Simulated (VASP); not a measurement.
# LiNbO3 (R-3) in VASP: a series of runs, part 2 of 2

VASP 6.6.1.

### 4 Single point, LDA (strain +0.080 along x and y, +0.000 along z)

Input file INCAR:

```
PREC     = Accurate       # precision mode
ENCUT    = 520            # plane-wave cutoff, eV
EDIFF    = 1E-7           # SCF threshold, eV
ISMEAR   = 0              # smearing method
SIGMA    = 0.05           # smearing width, eV
LREAL    = F              # projectors in reciprocal space
LASPH    = T              # aspherical terms in the spheres
NELM     = 80             # most SCF steps
ALGO     = Normal         # electronic algorithm
ISIF     = 2              # what is computed and relaxed
LWAVE    = F              # write WAVECAR
LCHARG   = T              # write CHGCAR
LELF     = T              # ELF
LVHAR    = T            
NBANDS   = 45             # bands
```

Input file KPOINTS:

```
Automatic mesh
0
Gamma
  6 6 6
```

Input file POSCAR:

```
LiNbO3
1.0
    2.7786684624      1.6042649847      4.6197937252
   -2.7786684624      1.6042649847      4.6197937252
    0.0000000000     -3.2085299695      4.6197937252
Li Nb O
2 2 6
Direct
    0.3567148015      0.3567148015      0.3567148015
    0.6432851985      0.6432851985      0.6432851985
    0.1441166009      0.1441166009      0.1441166009
    0.8558833991      0.8558833991      0.8558833991
    0.5602157306      0.9564037440      0.2200140673
    0.2200140673      0.5602157306      0.9564037440
    0.9564037440      0.2200140673      0.5602157306
    0.4397842694      0.0435962560      0.7799859327
    0.7799859327      0.4397842694      0.0435962560
    0.0435962560      0.7799859327      0.4397842694
```

Potentials or basis: VASP PAW LDA potentials, release 64 (Li_sv, Nb_sv, O).

The run is started by

```
$ cat potpaw_LDA.64/Li_sv/POTCAR potpaw_LDA.64/Nb_sv/POTCAR potpaw_LDA.64/O/POTCAR > POTCAR
$ mpirun -np 1 vasp_std > vasp.out
```

OUTCAR:

```text
PREC = Accurate
   ENCUT = 520
   EDIFF = 1E-7
   ISMEAR = 0
   LREAL = F
   LASPH = T
   NELM = 80
   ISIF = 2

 ion  position               nearest neighbor table
   1  0.357  0.357  0.357-   9 2.23   8 2.23  10 2.23   7 2.28   6 2.28   5 2.28
   2  0.643  0.643  0.643-   6 2.23   5 2.23   7 2.23  10 2.28   9 2.28   8 2.28
   3  0.144  0.144  0.144-  10 2.00   8 2.00   9 2.00   6 2.19   7 2.19   5 2.19
   4  0.856  0.856  0.856-   7 2.00   5 2.00   6 2.00   9 2.19  10 2.19   8 2.19
   5  0.560  0.956  0.220-   4 2.00   3 2.19   2 2.23   1 2.28
   6  0.220  0.560  0.956-   4 2.00   3 2.19   2 2.23   1 2.28
   7  0.956  0.220  0.560-   4 2.00   3 2.19   2 2.23   1 2.28
   8  0.440  0.044  0.780-   3 2.00   4 2.19   1 2.23   2 2.28
   9  0.780  0.440  0.044-   3 2.00   4 2.19   1 2.23   2 2.28
  10  0.044  0.780  0.440-   3 2.00   4 2.19   1 2.23   2 2.28

  LATTYP: Found a trigonal (rhomboedric) cell.
 ALAT       =     5.6246918696
 COS(alpha) =     0.5119031697

  Lattice vectors:

 A1 = (   2.7786684624,   1.6042649847,   4.6197937252)
 A2 = (  -2.7786684624,   1.6042649847,   4.6197937252)
 A3 = (   0.0000000000,  -3.2085299695,   4.6197937252)

Analysis of symmetry for initial positions (statically):
=====================================================================
 Subroutine PRICEL returns:
 Original cell was already a primitive cell.

 Routine SETGRP: Setting up the symmetry group for a
 trigonal (rhombohedral) supercell.

 Subroutine GETGRP returns: Found  6 space group operations
 (whereof  6 operations were pure point group operations)
 out of a pool of 12 trial point group operations.

The static configuration has the point symmetry S_6 .

Analysis of symmetry for dynamics (positions and initial velocities):
=====================================================================
 Subroutine PRICEL returns:
 Original cell was already a primitive cell.

 Routine SETGRP: Setting up the symmetry group for a
 trigonal (rhombohedral) supercell.

 Subroutine GETGRP returns: Found  6 space group operations
 (whereof  6 operations were pure point group operations)
 out of a pool of 12 trial point group operations.

The dynamic configuration has the point symmetry S_6 .

 Subroutine INISYM returns: Found  6 space group operations
 (whereof  6 operations are pure point group operations),
 and found     1 'primitive' translations

----------------------------------------------------------------------------------------

                                     Primitive cell

  volume of cell :     123.5625

  direct lattice vectors                    reciprocal lattice vectors
     2.778668462  1.604264985  4.619793725     0.179942302  0.103889737  0.072153294
    -2.778668462  1.604264985  4.619793725    -0.179942302  0.103889737  0.072153294
     0.000000000 -3.208529969  4.619793725     0.000000000 -0.207779473  0.072153294

  length of vectors
     5.624691870  5.624691870  5.624691870     0.219950920  0.219950920  0.219950920

  position of ions in fractional coordinates (direct lattice)
[... 57 lines left out ...]
  0.333333  0.166667  0.000000      6.000000
[... 16 lines left out ...]
  0.333333  0.333333  0.166667      6.000000
  0.500000  0.333333  0.166667      6.000000
 [... further k-points ...]
   k-points           NKPTS =     40   k-points in BZ     NKDIM =     40   number of bands    NBANDS=     45
   number of dos      NEDOS =    301   number of ions     NIONS =     10
   total plane-waves  NPLWV =  74088
   dimension x,y,z NGX =    42 NGY =   42 NGZ =   42
   dimension x,y,z NGXF=    84 NGYF=   84 NGZF=   84
   ions per type =               2   2   6
   NGX,Y,Z   is equivalent  to a cutoff of  12.41, 12.41, 12.41 a.u.
   NGXF,Y,Z  is equivalent  to a cutoff of  24.83, 24.83, 24.83 a.u.
 SYSTEM =  unknown system
   PREC   = accura    normal or accurate (medium, high low for compatibility)
   ISTART =      0    job   : 0-new  1-cont  2-samecut
   ICHARG =      2    charge: 1-file 2-atom 10-const
   ISPIN  =      1    spin polarized calculation?
   LNONCOLLINEAR =      F non collinear calculations
   LSORBIT =      F    spin-orbit coupling
   LASPH  =      T    aspherical Exc in radial PAW
   ENCUT  =  520.0 eV  38.22 Ry    6.18 a.u.  10.46 10.46 10.46*2*pi/ulx,y,z
   NELM   =     80;   NELMIN=  2; NELMDL= -5     # of ELM steps
   EDIFF  = 0.1E-06   stopping-criterion for ELM
   LREAL  =      F    real-space projection
   EDIFFG = 0.1E-05   stopping-criterion for IOM
   NSW    =      0    number of steps for IOM
   IBRION =     -1    ionic relax: 0-MD 1-quasi-New 2-CG
   NFREE  =      0    steps in history (QN), initial steepest desc. (CG)
   ISIF   =      2    stress and relaxation
   ISYM   =      2    0-nonsym 1-usesym 2-fastsym
   POTIM  = 0.5000    time-step for ionic-motion
   TEBEG  =    0.0;   TEEND  =   0.0 temperature during run
   PSTRESS=    0.0 pullay stress
   NELECT =      68.0000    total number of electrons
   NUPDOWN=      -1.0000    fix difference up-down
   EMIN   =  10.00;   EMAX   =-10.00  energy-range for DOS
   EFERMI =   0.00;   METHOD = LEGACY
   ISMEAR =     0;   SIGMA  =   0.05  broadening in eV -4-tet -1-fermi 0-gaus
   EFERMI_NEDOS =   21; number of points for ismear=-14 and -15
   IALGO  =     38    algorithm
   IMIX   =      4    mixing-type and parameters
     AMIX     =   0.40;   BMIX     =  1.00
     AMIX_MAG =   1.60;   BMIX_MAG =  1.00
  volume/ion in A,a.u.               =      12.36        83.38
  Fermi-wavevector in a.u.,A,eV,Ry     =   1.341577  2.535213 24.488155  1.799829
  Thomas-Fermi vector in A             =   2.469799
   LORBIT       =      0    0 simple, 1 ext, 2 COOP (PROOUT), +10 PAW based schemes
   GGA     = CA    functional components
   LHFCALC =     F    Hartree Fock is set to
   AEXX    =    0.0000 exact exchange contribution
   IVDW    =     0    specifies the selected vdW correction
   LEPSILON=     F    determine dielectric tensor
   LRPA    =     F    only Hartree local field effects (RPA)
 non-spin polarized calculation
 Gauss-broadening in eV      SIGMA  =   0.05
  energy-cutoff  :      520.00
  volume of cell :      123.56
 maximum number of plane-waves:      3347
 NGX is ok and might be reduce to    42
   NGX = 21   NGY = 21   NGZ = 21

 number of electron      68.0000000 magnetization

 Free energy of the ion-electron system (eV)
  ---------------------------------------------------
  ext. energy  EPLUGINS =         0.00000000
  ---------------------------------------------------
  free energy    TOTEN  =       -85.16850912 eV

  energy without entropy =      -85.16850912  energy(sigma->0) =      -85.16850912

 E-fermi :   2.3699     XC(G=0): -10.5670

 val. band max:        1.9750392752   @ k =   0.0000   0.0000   0.0000
 cond. band min:       4.8953739705   @ k =   0.5000   0.5000   0.5000
 fundamental gap:      2.9203346953
 Fermi energy:         2.3699052598

 k-point     1 :       0.0000    0.0000    0.0000
  band No.  band energies     occupation
      1     -52.4196      2.00000
      2     -52.3809      2.00000
      3     -39.7087      2.00000
      4     -39.7030      2.00000
      5     -28.7428      2.00000
      6     -28.7428      2.00000
[... 1141 lines left out ...]
     44       9.3056      0.00000
     45      10.0095      0.00000

 [... further k-points ...]

------------------------ aborting loop because EDIFF is reached ----------------------------------------

  FORCE on cell =-STRESS in cart. coord.  units (eV):
  Direction    XX          YY          ZZ          XY          YZ          ZX
  --------------------------------------------------------------------------------------
  -------------------------------------------------------------------------------------
  Total      -25.0616224    -25.0616224     -9.3361287     -0.0000000      0.0000000     -0.0000000
  in kB     -324.9623846   -324.9623846   -121.0572319     -0.0000001      0.0000000     -0.0000000
  external PRESSURE =    -256.9940004 kB  Pullay stress =       0.0000000 kB

 VOLUME and BASIS-vectors are now :
 -----------------------------------------------------------------------------
  energy-cutoff  :      520.00
  volume of cell :      123.56
      direct lattice vectors                 reciprocal lattice vectors
     2.778668462  1.604264985  4.619793725     0.179942302  0.103889737  0.072153294
    -2.778668462  1.604264985  4.619793725    -0.179942302  0.103889737  0.072153294
     0.000000000 -3.208529969  4.619793725     0.000000000 -0.207779473  0.072153294

 POSITION                                       TOTAL-FORCE (eV/Angst)
 -----------------------------------------------------------------------------------
      0.00000     -0.00000      4.94385         0.000000     -0.000000      0.136104
      0.00000     -0.00000      8.91553         0.000000      0.000000     -0.136104
      0.00000     -0.00000      1.99737         0.000000      0.000000     -0.275837
      0.00000     -0.00000     11.86201         0.000000     -0.000000      0.275837
     -1.10088      1.72714      8.02289         0.237428      1.606844     -1.270572
     -0.94531     -1.81695      8.02289        -1.510282     -0.597803     -1.270572
      2.04618      0.08982      8.02289         1.272854     -1.009041     -1.270572
      1.10088     -1.72714      5.83649        -0.237428     -1.606844      1.270572
      0.94531      1.81695      5.83649         1.510282      0.597803      1.270572
     -2.04618     -0.08982      5.83649        -1.272854      1.009041      1.270572
 -----------------------------------------------------------------------------------
    total drift:                               -0.000000     -0.000000      0.000000

  FREE ENERGIE OF THE ION-ELECTRON SYSTEM (eV)
  ---------------------------------------------------
  free  energy   TOTEN  =       -85.1685091234 eV

  energy  without entropy=      -85.1685091234  energy(sigma->0) =      -85.16850912
```

It took 4.2 min on 1 thread of Intel Xeon 6975P-C (Granite Rapids), shared host; peak memory 0.32 GiB.

Results:

```yaml
Free_energy: -85.1685 eV
Largest_force: 2.062 eV/Å
Band_gap_on_the_k_mesh: 2.92 eV (least direct gap 3.04 eV)
```

Forces in eV/Å, atoms in the order of the input:
```
Li   0.000  0.000  0.136
Li   0.000  0.000 -0.136
Nb   0.000  0.000 -0.276
Nb   0.000  0.000  0.276
O    0.237  1.607 -1.271
O   -1.510 -0.598 -1.271
O    1.273 -1.009 -1.271
O   -0.237 -1.607  1.271
O    1.510  0.598  1.271
O   -1.273  1.009  1.271
```

Caveat: the cell differs from its parent crystal (strain +0.080 along x and y, +0.000 along z); the cutoff is under 1.25 times the usual one of these potentials, so pressure, stress and relaxed cells hold a basis-set (Pulay) error; forces of over 1 eV/Å act on the atoms, so gaps and moduli don't describe the material at rest. A k mesh can miss the band edges.

### 5 Single point, LDA (strain +0.040 along x and y, +0.080 along z)

Input file INCAR:

```
ALGO = Normal ; EDIFF = 1E-6
ENCUT = 520 ; ISIF = 2
ISMEAR = 0 ; LASPH = T
LCHARG = F ; LREAL = F
LWAVE = F ; NBANDS = 45
NELM = 100 ; PREC = Accurate
SIGMA = 0.05
```

Input file KPOINTS:

```
k-points
0
Gamma
  6 6 6
```

Edit POSCAR of step 4 so:

```diff
@@ -2,5 +2,5 @@
 1.0
-    2.7786684624      1.6042649847      4.6197937252
-   -2.7786684624      1.6042649847      4.6197937252
-    0.0000000000     -3.2085299695      4.6197937252
+    2.6757548156      1.5448477631      4.9893772232
+   -2.6757548156      1.5448477631      4.9893772232
+    0.0000000000     -3.0896955262      4.9893772232
 Li Nb O
```

The run is started by

```
$ cat potpaw_LDA.64/Li_sv/POTCAR potpaw_LDA.64/Nb_sv/POTCAR potpaw_LDA.64/O/POTCAR > POTCAR
$ mpirun -np 1 vasp_std > vasp.out
```

Wall time 4 min (1 thread of Intel Xeon 6975P-C (Granite Rapids), shared host); peak memory 0.37 GiB.

The run converged. Its results:

| Property | Result |
| --- | --- |
| Free energy | -85.7771 eV |
| Largest force | 2.339 eV/Å |
| Band gap on the k mesh | 3.36 eV (least direct gap 3.37 eV) |

Forces in eV/Å, atoms in the order of the input:
```
Li   0.000  0.000 -0.046
Li   0.000  0.000  0.046
Nb   0.000  0.000 -0.532
Nb   0.000  0.000  0.532
O    0.393  1.516 -1.737
O   -1.509 -0.418 -1.737
O    1.116 -1.098 -1.737
O   -0.393 -1.516  1.737
O    1.509  0.418  1.737
O   -1.116  1.098  1.737
```

Levels at points of the mesh, in eV from the valence-band top:
| k point | band 31 | band 32 | band 33 | band 34 | band 35 | band 36 | band 37 | band 38 |
| --- | --- | --- | --- | --- | --- | --- | --- | --- |
| (0.00, 0.00, 0.00) | -0.44 | -0.32 | -0.19 | -0.19 | 3.72 | 4.12 | 4.12 | 4.15 |
| (0.50, 0.00, 0.00) | -0.33 | -0.21 | -0.19 | -0.13 | 3.38 | 3.44 | 4.04 | 4.19 |
| (0.50, 0.50, 0.00) | -0.52 | -0.28 | -0.24 | -0.03 | 3.38 | 3.72 | 4.10 | 4.12 |
| (0.50, 0.50, 0.50) | -0.31 | -0.31 | -0.27 | -0.27 | 3.89 | 4.11 | 4.11 | 4.13 |

Caveat: the cell differs from its parent crystal (strain +0.040 along x and y, +0.080 along z); the cutoff is under 1.25 times the usual one of these potentials, so pressure, stress and relaxed cells hold a basis-set (Pulay) error; forces of over 1 eV/Å act on the atoms, so gaps and moduli don't describe the material at rest. A k mesh can miss the band edges.

### 6 Summary

```csv
cell,gap on the mesh (eV),largest force (eV/Å)
"a = 5.474 Å, angles 61.0°, 10 atoms",2.55,1.54
"a = 5.712 Å, angles 55.9°, 10 atoms",3.46,1.79
"a = 5.625 Å, angles 59.2°, 10 atoms",2.92,2.06
"a = 5.869 Å, angles 54.3°, 10 atoms",3.36,2.34
```

Alike in all rows: task single point; level LDA; potentials or basis VASP PAW LDA potentials, release 64 (Li_sv, Nb_sv, O); no spin polarisation; k mesh 6 × 6 × 6; cutoff (eV) 520; smearing gaussian 0.05 eV.

Caveats: the cutoff is under 1.25 times the usual one of these potentials, so pressure, stress and relaxed cells hold a basis-set (Pulay) error; forces of over 1 eV/Å act on the atoms, so gaps and moduli don't describe the material at rest.

Absolute energies hang on the potentials; compare differences alone.
